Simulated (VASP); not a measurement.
# KMnV (P4/nmm) in VASP: single point with PBE

Aim: the single point of KMnV with PBE.

Program: VASP 6.6.1. These are calculated values, not measurements. Logs are shortened: lines on timing, memory, paths and dates and some standing lists are left out, and cuts for length are marked.

## 1. The cell of the first run

It takes space group P4/nmm (No. 129, tetragonal). The conventional cell has a = 4.304 Å, b = 4.304 Å, c = 7.551 Å, α = 90.00°, β = 90.00°, γ = 90.00°. Within 4.4 Å of K (site symmetry 4mm) lie 6 V at 3.24 to 4.08 Å and 4 Mn at 3.37 Å and 8 K at 3.85 to 4.30 Å. V (site symmetry 4mm) has 4 Mn at 2.61 Å and 5 K at 3.24 to 3.47 Å within 3.5 Å. Within 3.4 Å of Mn (site symmetry -4m2) lie 4 V at 2.61 Å and 4 Mn at 3.04 Å and 4 K at 3.37 Å.

## 2. Single point, PBE

Input file POSCAR:

```
KMnV
1.0
    4.3042810000      0.0000000000      0.0000000000
    0.0000000000      4.3042810000      0.0000000000
    0.0000000000      0.0000000000      7.5513210000
K V Mn
2 2 2
Direct
    0.0000000000      0.5000000000      0.6560000000
    0.5000000000      0.0000000000      0.3440000000
    0.0000000000      0.5000000000      0.1960000000
    0.5000000000      0.0000000000      0.8040000000
    0.0000000000      0.0000000000      0.0000000000
    0.5000000000      0.5000000000      0.0000000000
```

Input file INCAR.step1:

```
SYSTEM = KMnV
PREC     = Accurate       ! precision mode
ENCUT    = 520            ! plane-wave cutoff, eV
EDIFF    = 1E-7           ! SCF threshold, eV
ISMEAR   = -1             ! smearing method
SIGMA    = 0.0133         ! smearing width, eV
LREAL    = .False.        ! projectors in reciprocal space
LASPH    = .True.         ! aspherical terms in the spheres
NELM     = 100            ! most SCF steps
ALGO     = Normal         ! electronic algorithm
ISIF     = 2              ! what is computed and relaxed
LWAVE    = .False.        ! write WAVECAR
LCHARG   = .True.         ! write CHGCAR
LMAXMIX  = 4              ! l up to which the mixer works
GGA      = PE             ! functional
NBANDS   = 44             ! bands
```

Input file KPOINTS.step1:

```
Automatic mesh
0
Gamma
  8 8 5
  0 0 0
```

Input file INCAR.step2:

```
SYSTEM = KMnV
PREC     = Accurate       ! precision mode
ENCUT    = 520            ! plane-wave cutoff, eV
EDIFF    = 1E-7           ! SCF threshold, eV
ISMEAR   = -5             ! smearing method
SIGMA    = 0.0133         ! smearing width, eV
LREAL    = .False.        ! projectors in reciprocal space
LASPH    = .True.         ! aspherical terms in the spheres
NELM     = 100            ! most SCF steps
ALGO     = Normal         ! electronic algorithm
ISIF     = 2              ! what is computed and relaxed
LWAVE    = .False.        ! write WAVECAR
LCHARG   = .False.        ! write CHGCAR
LMAXMIX  = 4              ! l up to which the mixer works
GGA      = PE             ! functional
LORBIT   = 11             ! projections on sites
NEDOS    = 1001           ! points of the DOS
ICHARG   = 11             ! starting density
```

Input file KPOINTS.step2:

```
Automatic mesh
0
Gamma
  12 12 8
  0 0 0
```

Potentials or basis: VASP PAW PBE potentials, release 64 (K_sv, V_sv, Mn_pv).

The run is started by

```
> cat potpaw_PBE.64/K_sv/POTCAR potpaw_PBE.64/V_sv/POTCAR potpaw_PBE.64/Mn_pv/POTCAR > POTCAR
> cp INCAR.step1 INCAR
> cp KPOINTS.step1 KPOINTS
> mpirun -np 1 vasp_std > vasp.out
> cp INCAR.step2 INCAR
> cp KPOINTS.step2 KPOINTS
> mpirun -np 1 vasp_std > vasp.out
```

OUTCAR:

```text
SYSTEM = KMnV
   PREC = Accurate
   ENCUT = 520
   EDIFF = 1E-7
   ISMEAR = -5
   LREAL = .False.
   LASPH = .True.
   NELM = 100
   ISIF = 2
   GGA = PE
   LORBIT = 11
   ICHARG = 11

 ion  position               nearest neighbor table
   1  0.000  0.500  0.656-   4 3.24   4 3.24   4 3.24   4 3.24   5 3.37   6 3.37   6 3.37   5 3.37

   2  0.500  0.000  0.344-   3 3.24   3 3.24   3 3.24   3 3.24   6 3.37   6 3.37   5 3.37   5 3.37

   3  0.000  0.500  0.196-   5 2.61   6 2.61   5 2.61   6 2.61   2 3.24   2 3.24   2 3.24   2 3.24

   4  0.500  0.000  0.804-   5 2.61   6 2.61   6 2.61   5 2.61   1 3.24   1 3.24   1 3.24   1 3.24

   5  0.000  0.000  0.000-   3 2.61   4 2.61   3 2.61   4 2.61   6 3.04   6 3.04   6 3.04   6 3.04
                             2 3.37   1 3.37   2 3.37   1 3.37
   6  0.500  0.500  0.000-   3 2.61   4 2.61   4 2.61   3 2.61   5 3.04   5 3.04   5 3.04   5 3.04
                             1 3.37   2 3.37   2 3.37   1 3.37

  LATTYP: Found a simple tetragonal cell.
 ALAT       =     4.3042810000
 C/A-ratio  =     1.7543745401

  Lattice vectors:

 A1 = (   4.3042810000,   0.0000000000,   0.0000000000)
 A2 = (   0.0000000000,   4.3042810000,   0.0000000000)
 A3 = (   0.0000000000,   0.0000000000,   7.5513210000)

Analysis of symmetry for initial positions (statically):
=====================================================================
 Subroutine PRICEL returns:
 Original cell was already a primitive cell.

 Routine SETGRP: Setting up the symmetry group for a
 simple tetragonal supercell.

 Subroutine GETGRP returns: Found 16 space group operations
 (whereof  8 operations were pure point group operations)
 out of a pool of 16 trial point group operations.

The static configuration has the point symmetry D_2d.
 The point group associated with its full space group is D_4h.

Analysis of symmetry for dynamics (positions and initial velocities):
=====================================================================
 Subroutine PRICEL returns:
 Original cell was already a primitive cell.

 Routine SETGRP: Setting up the symmetry group for a
 simple tetragonal supercell.

 Subroutine GETGRP returns: Found 16 space group operations
 (whereof  8 operations were pure point group operations)
 out of a pool of 16 trial point group operations.

The dynamic configuration has the point symmetry D_2d.
 The point group associated with its full space group is D_4h.

 Subroutine INISYM returns: Found 16 space group operations
 (whereof  8 operations are pure point group operations),
 and found     1 'primitive' translations

----------------------------------------------------------------------------------------

                                     Primitive cell

  volume of cell :     139.9021

  direct lattice vectors                    reciprocal lattice vectors
     4.304281000  0.000000000  0.000000000     0.232326839  0.000000000  0.000000000
     0.000000000  4.304281000  0.000000000     0.000000000  0.232326839  0.000000000
     0.000000000  0.000000000  7.551321000     0.000000000  0.000000000  0.132427161

  length of vectors
     4.304281000  4.304281000  7.551321000     0.232326839  0.232326839  0.132427161

  position of ions in fractional coordinates (direct lattice)
     0.000000000  0.500000000  0.656000000
     0.500000000  0.000000000  0.344000000
     0.000000000  0.500000000  0.196000000
     0.500000000  0.000000000  0.804000000
     0.000000000  0.000000000  0.000000000
     0.500000000  0.500000000  0.000000000

  ion indices of the primitive-cell ions
   primitive index   ion index
                 1           1
                 2           2
                 3           3
                 4           4
                 5           5
                 6           6

----------------------------------------------------------------------------------------

 KPOINTS: Automatic mesh

Automatic generation of k-mesh.
 Grid dimensions read from file:
 generate k-points for:   12   12    8

 Generating k-lattice:

  Cartesian coordinates                     Fractional coordinates (reciprocal lattice)
     0.019360570  0.000000000  0.000000000     0.083333333  0.000000000  0.000000000
     0.000000000  0.019360570  0.000000000     0.000000000  0.083333333  0.000000000
     0.000000000  0.000000000  0.016553395     0.000000000  0.000000000  0.125000000

  Length of vectors
     0.019360570  0.019360570  0.016553395

  Shift w.r.t. Gamma in fractional coordinates (k-lattice)
     0.000000000  0.000000000  0.000000000

 TETIRR: Found   1728 inequivalent tetrahedra from     6912

 Subroutine IBZKPT returns following result:
 ===========================================

 Found    140 irreducible k-points:

 Following reciprocal coordinates:
            Coordinates               Weight
  0.000000  0.000000  0.000000      1.000000
  0.083333  0.000000  0.000000      4.000000
  0.166667  0.000000  0.000000      4.000000
  0.250000  0.000000  0.000000      4.000000
  0.333333  0.000000  0.000000      4.000000
  0.416667  0.000000  0.000000      4.000000
[... 16 lines left out ...]
  0.333333  0.333333  0.000000      4.000000
  0.416667  0.333333  0.000000      8.000000
 [... further k-points ...]
   k-points           NKPTS =    140   k-points in BZ     NKDIM =    140   number of bands    NBANDS=     42
   number of dos      NEDOS =   1001   number of ions     NIONS =      6
   total plane-waves  NPLWV =  57344
   dimension x,y,z NGX =    32 NGY =   32 NGZ =   56
   dimension x,y,z NGXF=    64 NGYF=   64 NGZF=  112
   ions per type =               2   2   2
   NGX,Y,Z   is equivalent  to a cutoff of  12.36, 12.36, 12.33 a.u.
   NGXF,Y,Z  is equivalent  to a cutoff of  24.72, 24.72, 24.66 a.u.
 SYSTEM =  KMnV
   PREC   = accura    normal or accurate (medium, high low for compatibility)
   ISTART =      0    job   : 0-new  1-cont  2-samecut
   ICHARG =     11    charge: 1-file 2-atom 10-const
   ISPIN  =      1    spin polarized calculation?
   LNONCOLLINEAR =      F non collinear calculations
   LSORBIT =      F    spin-orbit coupling
   LASPH  =      T    aspherical Exc in radial PAW
   ENCUT  =  520.0 eV  38.22 Ry    6.18 a.u.   8.00  8.00 14.04*2*pi/ulx,y,z
   NELM   =    100;   NELMIN=  2; NELMDL=  0     # of ELM steps
   EDIFF  = 0.1E-06   stopping-criterion for ELM
   LREAL  =      F    real-space projection
   EDIFFG = 0.1E-05   stopping-criterion for IOM
   NSW    =      0    number of steps for IOM
   IBRION =     -1    ionic relax: 0-MD 1-quasi-New 2-CG
   NFREE  =      0    steps in history (QN), initial steepest desc. (CG)
   ISIF   =      2    stress and relaxation
   ISYM   =      2    0-nonsym 1-usesym 2-fastsym
   POTIM  = 0.5000    time-step for ionic-motion
   TEBEG  =    0.0;   TEEND  =   0.0 temperature during run
   PSTRESS=    0.0 pullay stress
   NELECT =      70.0000    total number of electrons
   NUPDOWN=      -1.0000    fix difference up-down
   EMIN   =  10.00;   EMAX   =-10.00  energy-range for DOS
   EFERMI =   0.00;   METHOD = LEGACY
   ISMEAR =    -5;   SIGMA  =   0.01  broadening in eV -4-tet -1-fermi 0-gaus
   EFERMI_NEDOS =   21; number of points for ismear=-14 and -15
   IALGO  =     38    algorithm
   IMIX   =      4    mixing-type and parameters
     AMIX     =   0.40;   BMIX     =  1.00
     AMIX_MAG =   1.60;   BMIX_MAG =  1.00
  volume/ion in A,a.u.               =      23.32       157.35
  Fermi-wavevector in a.u.,A,eV,Ry     =   1.299669  2.456018 22.982141  1.689140
  Thomas-Fermi vector in A             =   2.430918
   LORBIT       =     11    0 simple, 1 ext, 2 COOP (PROOUT), +10 PAW based schemes
   GGA     = PE    functional components
   LHFCALC =     F    Hartree Fock is set to
   AEXX    =    0.0000 exact exchange contribution
   IVDW    =     0    specifies the selected vdW correction
   LEPSILON=     F    determine dielectric tensor
   LRPA    =     F    only Hartree local field effects (RPA)
 non-spin polarized calculation
 Fermi weights with tetrahedron method with Bloechl corrections
  energy-cutoff  :      520.00
  volume of cell :      139.90
 maximum number of plane-waves:      3808

 number of electron      70.0000028 magnetization

 Free energy of the ion-electron system (eV)
  ---------------------------------------------------
  ext. energy  EPLUGINS =         0.00000000
  ---------------------------------------------------
  free energy    TOTEN  =       -30.55938623 eV

  energy without entropy =      -30.55938623  energy(sigma->0) =      -30.55938623

 E-fermi :   3.6958     XC(G=0):  -9.5891

 val. band max:        3.7013387408   @ k =   0.1667   0.1667   0.3750
 cond. band min:       3.6688587439   @ k =   0.2500   0.2500   0.0000
 fundamental gap:     -0.0324799969
 Fermi energy:         3.6957612769

 k-point     1 :       0.0000    0.0000    0.0000
  band No.  band energies     occupation
      1     -60.4827      2.00000
      2     -60.4826      2.00000
      3     -43.9885      2.00000
      4     -43.9885      2.00000
      5     -43.9461      2.00000
      6     -43.9461      2.00000
[... 34 lines left out ...]
     41       4.5264      0.00000
     42       4.5648      0.00000

 k-point     2 :       0.0833    0.0000    0.0000
  band No.  band energies     occupation
      1     -60.4827      2.00000
      2     -60.4826      2.00000
      3     -43.9878      2.00000
      4     -43.9878      2.00000
      5     -43.9468      2.00000
      6     -43.9468      2.00000
[... 34 lines left out ...]
     41       4.6047      0.00000
     42       4.6585      0.00000

 k-point     3 :       0.1667    0.0000    0.0000
  band No.  band energies     occupation
      1     -60.4826      2.00000
      2     -60.4826      2.00000
      3     -43.9857      2.00000
      4     -43.9856      2.00000
      5     -43.9489      2.00000
      6     -43.9488      2.00000
[... 897 lines left out ...]
      4     -43.9807      2.00000
      5     -43.9534      2.00000
      6     -43.9428      2.00000
[... 34 lines left out ...]
     41       4.5399      0.00000
     42       4.9320      0.00000

 k-point    24 :       0.4167    0.3333    0.0000
  band No.  band energies     occupation
      1     -60.4826      2.00000
      2     -60.4826      2.00000
      3     -43.9909      2.00000
      4     -43.9854      2.00000
      5     -43.9487      2.00000
      6     -43.9431      2.00000
[... 34 lines left out ...]
     41       4.7061      0.00000
     42       4.8032      0.00000

 [... further k-points ...]
[... 5 lines left out ...]
  --------------------------------------------------------------------------------------
  -------------------------------------------------------------------------------------
  Total       -9.8000715     -9.8000715     -6.5839389      0.0000000      0.0000000      0.0000000
  in kB     -112.2317313   -112.2317313    -75.4001500      0.0000000      0.0000000      0.0000000
  external PRESSURE =     -99.9545375 kB  Pullay stress =       0.0000000 kB

 VOLUME and BASIS-vectors are now :
 -----------------------------------------------------------------------------
  energy-cutoff  :      520.00
  volume of cell :      139.90
      direct lattice vectors                 reciprocal lattice vectors
     4.304281000  0.000000000  0.000000000     0.232326839  0.000000000  0.000000000
     0.000000000  4.304281000  0.000000000     0.000000000  0.232326839  0.000000000
     0.000000000  0.000000000  7.551321000     0.000000000  0.000000000  0.132427161

 POSITION                                       TOTAL-FORCE (eV/Angst)
 -----------------------------------------------------------------------------------
      0.00000      2.15214      4.95367        -0.000000      0.000000      0.010886
      2.15214      0.00000      2.59765        -0.000000     -0.000000     -0.010886
      0.00000      2.15214      1.48006         0.000000      0.000000     -3.920870
      2.15214      0.00000      6.07126         0.000000      0.000000      3.920870
      0.00000      0.00000      0.00000        -0.000000     -0.000000      0.000000
      2.15214      2.15214      0.00000        -0.000000      0.000000      0.000000
 -----------------------------------------------------------------------------------
    total drift:                                0.000000     -0.000000     -0.000000

  FREE ENERGIE OF THE ION-ELECTRON SYSTEM (eV)
  ---------------------------------------------------
  free  energy   TOTEN  =       -30.5593862299 eV

  energy  without entropy=      -30.5593862299  energy(sigma->0) =      -30.55938623

 total charge

# of ion       s       p       d       tot
------------------------------------------
    1        2.000   5.560   0.057   7.617
    2        2.000   5.560   0.057   7.617
    3        2.329   6.062   3.026  11.416
    4        2.329   6.062   3.026  11.416
    5        0.352   6.178   5.022  11.551
    6        0.352   6.178   5.022  11.551
--------------------------------------------------
tot          9.361  35.599  16.210  61.170
```

Wall time 6.5 min (1 thread of Intel Xeon 6975P-C (Granite Rapids), shared host); peak memory 0.75 GiB.

What came out:

```yaml
Valence_electrons_inside_the_program's_atomic_spheres: K 7.62; V 11.42; Mn 11.55
```

Levels at points of the mesh, in eV from the Fermi level:
```csv
k point,band 31,band 32,band 33,band 34,band 35,band 36,band 37,band 38,band 39,band 40
"(0.00, 0.00, 0.00)",-0.74,-0.68,-0.57,-0.57,0.45,0.50,0.52,0.52,0.68,0.83
"(0.50, 0.00, 0.00)",-0.95,-0.95,-0.86,-0.86,-0.24,-0.24,0.57,0.57,0.75,0.75
"(0.50, 0.50, 0.00)",-0.66,-0.66,-0.60,-0.60,0.37,0.37,0.53,0.53,1.03,1.03
"(0.00, 0.00, 0.50)",-0.84,-0.56,-0.56,-0.05,0.35,0.42,0.57,0.57,0.61,0.84
"(0.50, 0.00, 0.50)",-0.91,-0.91,-0.87,-0.87,-0.52,-0.52,0.47,0.47,0.78,0.78
"(0.50, 0.50, 0.50)",-0.65,-0.65,-0.60,-0.60,0.20,0.20,0.70,0.70,0.72,0.72
```

Caveat: the run has no spin polarisation. Spin polarisation is off, so any magnetic state and its effect on volume and gap are missing.
